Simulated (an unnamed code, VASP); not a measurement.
# One calculation of AsP2, two programs

```
P As
1.0
     3.45215    0.00000    0.00000
    -1.72607    2.98965    0.00000
     0.00000    0.00000    8.78701
P As
4 2
Direct
  0.66667 0.33333 0.37980
  0.33333 0.66667 0.62020
  0.33333 0.66667 0.87980
  0.66667 0.33333 0.12020
  0.00000 0.00000 0.50000
  0.00000 0.00000 0.00000
```

Alike in both runs: task relaxation of cell and atoms; functional PBE; k mesh 6 × 6 × 2; occupations gaussian, width 0.1 eV; no spin polarisation.

|  | VASP | unnamed code |
| --- | --- | --- |
| version | VASP 6.6.1 | unnamed code |
| potentials or method | VASP PAW PBE potentials, release 64 (P, As), cutoff 600 eV | scalar-relativistic, plane waves, PAW |
| valence electrons in the cell | 30 | 50 |

The unnamed code gave:

```
gap on the k mesh at the Fermi level, each at its own relaxed structure (eV) : none
relaxed volume (Å³/atom)                                                     : 20.53
relaxed length of the cell vector where the two differ most in proportion (Å)              : 9.508
```

Problem. What did VASP give for the same quantities?

Solution. gap on the k mesh at the Fermi level, each at its own relaxed structure (eV): none; relaxed volume (Å³/atom): 20.78; relaxed length of the cell vector where the two differ most in proportion (Å): 9.345.

A gap of «none» marks a metal or a gap that the smearing closes. VASP's potentials hold 30 valence electrons a cell and the unnamed code's 50, so a difference there can come from the potentials and not from the codes.

Noted on VASP's run: the volume moved by over 15 %.

Wall times: PBE cell relaxation in the unnamed code, 27 s on one thread of Arm Neoverse V1. The times give a sense of scale, and aren't a controlled comparison. The hosts were shared with other jobs. The unnamed code was a development build.
